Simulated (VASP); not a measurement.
# NbTe in VASP: settings compared, part 2 of 2

VASP 6.6.1. Earlier steps stand in the parts before.

## (5) Single point, PBEsol+D4

This run uses another cell than the first one, of 20.63 Å³/atom, 1.024 times its volume.

INCAR

```
PREC = Accurate
ENCUT = 520
EDIFF = 1E-7
ISMEAR = -1
SIGMA = 0.05
LREAL = False
LASPH = True
NELM = 80
ALGO = Normal
ISIF = 2
LWAVE = False
LCHARG = True
GGA = PS
IVDW = 13
LELF = True
LVHAR = True
NBANDS = 16
```

KPOINTS

```
Automatic mesh
0
Gamma
  8 8 7
```

POSCAR

```
NbTe
1.0
    3.6060453336      0.0000000000      0.0000000000
   -1.8030226668      3.1229268661      0.0000000000
    0.0000000000      0.0000000000      3.6641821413
Te Nb
1 1
Direct
    0.6666666667      0.3333333333      0.0000000000
    0.0000000000      0.0000000000      0.5000000000
```

Potentials or basis: VASP PAW PBE potentials, release 64 (Te, Nb_sv).

Launch:

```
$ cat potpaw_PBE.64/Te/POTCAR potpaw_PBE.64/Nb_sv/POTCAR > POTCAR
$ mpirun -np 1 vasp_std > vasp.out
```

OUTCAR:

```text
PREC = Accurate
   ENCUT = 520
   EDIFF = 1E-7
   ISMEAR = -1
   LREAL = False
   LASPH = True
   NELM = 80
   ISIF = 2
   GGA = PS
   IVDW = 13

 ion  position               nearest neighbor table
   1  0.667  0.333  0.000-   2 2.77   2 2.77   2 2.77   2 2.77   2 2.77   2 2.77
   2  0.000  0.000  0.500-   1 2.77   1 2.77   1 2.77   1 2.77   1 2.77   1 2.77

  LATTYP: Found a hexagonal cell.
 ALAT       =     3.6060453336
 C/A-ratio  =     1.0161220402

  Lattice vectors:

 A1 = (   3.6060453336,   0.0000000000,   0.0000000000)
 A2 = (  -1.8030226668,   3.1229268661,   0.0000000000)
 A3 = (   0.0000000000,   0.0000000000,   3.6641821413)

Analysis of symmetry for initial positions (statically):
=====================================================================
 Subroutine PRICEL returns:
 Original cell was already a primitive cell.

 Routine SETGRP: Setting up the symmetry group for a
 hexagonal supercell.

 Subroutine GETGRP returns: Found 12 space group operations
 (whereof 12 operations were pure point group operations)
 out of a pool of 24 trial point group operations.

The static configuration has the point symmetry D_3h.

Analysis of symmetry for dynamics (positions and initial velocities):
=====================================================================
 Subroutine PRICEL returns:
 Original cell was already a primitive cell.

 Routine SETGRP: Setting up the symmetry group for a
 hexagonal supercell.

 Subroutine GETGRP returns: Found 12 space group operations
 (whereof 12 operations were pure point group operations)
 out of a pool of 24 trial point group operations.

The dynamic configuration has the point symmetry D_3h.

 Subroutine INISYM returns: Found 12 space group operations
 (whereof 12 operations are pure point group operations),
 and found     1 'primitive' translations

----------------------------------------------------------------------------------------

[... 111 lines left out ...]
     AMIX     =   0.40;   BMIX     =  1.00
     AMIX_MAG =   1.60;   BMIX_MAG =  1.00
  volume/ion in A,a.u.               =      20.63       139.23
  Fermi-wavevector in a.u.,A,eV,Ry     =   1.264162  2.388920 21.743541  1.598105
  Thomas-Fermi vector in A             =   2.397481
   LORBIT       =      0    0 simple, 1 ext, 2 COOP (PROOUT), +10 PAW based schemes
   GGA     = PS    functional components
   LHFCALC =     F    Hartree Fock is set to
   AEXX    =    0.0000 exact exchange contribution
   IVDW    =    13    specifies the selected vdW correction
   LEPSILON=     F    determine dielectric tensor
   LRPA    =     F    only Hartree local field effects (RPA)
 non-spin polarized calculation
  energy-cutoff  :      520.00
  volume of cell :       41.26
 maximum number of plane-waves:      1131
 NGX is ok and might be reduce to    28
   NGX = 13   NGY = 13   NGZ = 13

 number of electron      19.0000002 magnetization

 Free energy of the ion-electron system (eV)
  ---------------------------------------------------
  ext. energy  EPLUGINS =         0.00000000
  ---------------------------------------------------
  free energy    TOTEN  =       -14.90015797 eV

  energy without entropy =      -14.89088207  energy(sigma->0) =      -14.89552002

 E-fermi :  11.8052     XC(G=0): -11.6929

 val. band max:       11.7697917329   @ k =   0.1250  -0.0000   0.2857
 cond. band min:      11.8733514700   @ k =   0.2500   0.1250   0.2857
 fundamental gap:      0.1035597371
 Fermi energy:        11.8052005721

 k-point     1 :       0.0000    0.0000    0.0000
  band No.  band energies     occupation
      1     -43.6153      2.00000
      2     -19.8776      2.00000
      3     -19.6413      2.00000
      4     -19.6413      2.00000
      5      -2.8644      2.00000
      6       8.4843      2.00000
[... 433 lines left out ...]
      3     -19.7833      2.00000
      4     -19.6679      2.00000
      5      -1.0004      2.00000
      6       5.2260      2.00000
[... 8 lines left out ...]
     15      18.3180      0.00000
     16      20.8844      0.00000

 [... further k-points ...]

------------------------ aborting loop because EDIFF is reached ----------------------------------------

  DFT-D4 for vdW energy calculation

  Edisp (eV):   -0.58779

  FORCE on cell =-STRESS in cart. coord.  units (eV):
  Direction    XX          YY          ZZ          XY          YZ          ZX
  --------------------------------------------------------------------------------------
  -------------------------------------------------------------------------------------
  Total      -0.02523    -0.02523    -0.02707     0.00000    -0.00000    -0.00000
  in kB      -0.97955    -0.97955    -1.05120     0.00000    -0.00000    -0.00000
  external pressure =       -1.00 kB  Pullay stress =        0.00 kB

 VOLUME and BASIS-vectors are now :
 -----------------------------------------------------------------------------
  energy-cutoff  :      520.00
  volume of cell :       41.26
      direct lattice vectors                 reciprocal lattice vectors
     3.606045334  0.000000000  0.000000000     0.277312099  0.160106215  0.000000000
    -1.803022667  3.122926866  0.000000000     0.000000000  0.320212430  0.000000000
     0.000000000  0.000000000  3.664182141     0.000000000  0.000000000  0.272912197

 POSITION                                       TOTAL-FORCE (eV/Angst)
 -----------------------------------------------------------------------------------
      1.80302      1.04098      0.00000         0.000000      0.000000      0.000000
      0.00000      0.00000      1.83209        -0.000000      0.000000      0.000000
 -----------------------------------------------------------------------------------
    total drift:                               -0.000000      0.000000     -0.000000

  FREE ENERGIE OF THE ION-ELECTRON SYSTEM (eV)
  ---------------------------------------------------
  free  energy   TOTEN  =       -15.4879507202 eV

  energy  without entropy=      -15.4786748168  energy(sigma->0) =      -15.48331277
```

stdout:

```text
POSCAR found type information on POSCAR TeNb
 POSCAR found :  2 types and       2 ions
 scaLAPACK will be used
 -----------------------------------------------------------------------------
|                                                                             |
|                                                                             |
|     You enforced a specific xc type in the INCAR file but a different       |
|     I HOPE YOU KNOW WHAT YOU ARE DOING!                                     |
|                                                                             |
 -----------------------------------------------------------------------------

 LDA part: xc-table for (Slater+PW92), standard interpolation
 POSCAR, INCAR and KPOINTS ok, starting setup
 FFT: planning ... GRIDC
 FFT: planning ... GRID_SOFT
 FFT: planning ... GRID
 WAVECAR not read
 entering main loop
```

It took 26 s on 1 thread of Intel Xeon Platinum 8259CL at 2.50GHz (Skylake/Cascade Lake), shared host; peak memory 0.17 GiB.

Results:

```
Free energy                : -15.4880 eV
Pressure                   : -0.1 GPa
Dispersion energy per atom : -0.294 eV
```

Caveat: the PAW data sets were made with another functional, which shifts forces and pressure a little; spin-orbit coupling is left out, which moves the levels of the heavy elements; pairwise dispersion overbinds metals, which lowers pressure and volume.

## (6) Single point, PBE (atoms moved at random)

INCAR

```
SYSTEM = NbTe
PREC = Accurate
ENCUT = 520
EDIFF = 1E-6
ISMEAR = -1
SIGMA = 0.05
LREAL = .FALSE.
LASPH = .TRUE.
NELM = 100
ALGO = Normal
ISIF = 2
LWAVE = .FALSE.
LCHARG = .FALSE.
GGA = PE
NBANDS = 16
```

KPOINTS

```
regular mesh
0
G
  8 8 7
  0 0 0
```

POSCAR

```
NbTe
1.0
    3.7029743866      0.0000000000      0.0000000000
   -1.8514871933      3.2068698884      0.0000000000
    0.0000000000      0.0000000000      3.6942110000
Te Nb
1 1
Direct
    0.6653620000      0.3295180000     -0.0056360000
    0.0006730000     -0.0027150000      0.5068540000
```

Potentials or basis: VASP PAW PBE potentials, release 64 (Te, Nb_sv).

Launch:

```
$ cat potpaw_PBE.64/Te/POTCAR potpaw_PBE.64/Nb_sv/POTCAR > POTCAR
$ mpirun -np 1 vasp_std > vasp.out
```

It took 100 s on 1 thread of Intel Xeon 6975P-C, shared host; peak memory 0.29 GiB.

Results (log left out):

| Quantity | Value |
| --- | --- |
| Free energy | -13.6300 eV |
| Pressure | -0.7 GPa |
| Largest force | 0.446 eV/Å |

Forces in eV/Å, atoms in the order of the input:
```
Te   0.050  0.034  0.441
Nb  -0.050 -0.034 -0.441
```

Stress tensor (GPa, compression positive):
```
-0.81  0.12  0.03
 0.12 -0.98  0.02
 0.03  0.02 -0.32
```

Levels at points of the mesh, in eV from the Fermi level:
```
           k point  band 5  band 6  band 7  band 8  band 9  band 10  band 11  band 12  band 13  band 14
(0.00, 0.00, 0.00)  -14.25   -3.17   -3.16   -3.05   -2.29     0.12     0.13     2.43     2.47     2.85
(0.50, 0.00, 0.00)  -12.58   -7.20   -3.84   -2.63   -2.61    -0.19     1.22     1.48     3.00     3.85
(0.00, 0.50, 0.00)  -12.59   -7.19   -3.82   -2.65   -2.60    -0.20     1.22     1.49     2.96     3.85
(0.50, 0.50, 0.00)  -12.59   -7.19   -3.83   -2.65   -2.60    -0.19     1.22     1.49     2.96     3.85
```

Caveat: the cell differs from its parent crystal (atoms moved at random); spin-orbit coupling is left out, which moves the levels of the heavy elements.

## (7) The runs side by side

```csv
level,cell,gap on the mesh (eV),pressure (GPa)
PBEsol+D3(BJ),"a = 3.568, b = 3.568, c = 3.655 Å, angles 90.0, 90.0, 120.0°, 2 atoms",none,-0.1
PBEsol+D3(BJ),"a = 3.579, b = 3.579, c = 3.658 Å, angles 90.0, 90.0, 120.0°, 2 atoms",none,-1.0
PBEsol,"a = 3.630, b = 3.630, c = 3.674 Å, angles 90.0, 90.0, 120.0°, 2 atoms",none,-0.1
PBEsol+D4,"a = 3.606, b = 3.606, c = 3.664 Å, angles 90.0, 90.0, 120.0°, 2 atoms",none,-0.1
PBE,"a = 3.703, b = 3.703, c = 3.694 Å, angles 90.0, 90.0, 120.0°, 2 atoms",none,-0.7
```

Alike in all rows: task single point; potentials or basis VASP PAW PBE potentials, release 64 (Te, Nb_sv); no spin polarisation; k mesh 8 × 8 × 7; cutoff (eV) 520; smearing fermi-dirac 0.05 eV.

Caveats: spin-orbit coupling is left out, which moves the levels of the heavy elements; the PAW data sets were made with another functional, which shifts forces and pressure a little (some runs); pairwise dispersion overbinds metals, which lowers pressure and volume (some runs); three body term missing (some runs).

Absolute energies hang on the potentials; compare differences alone.
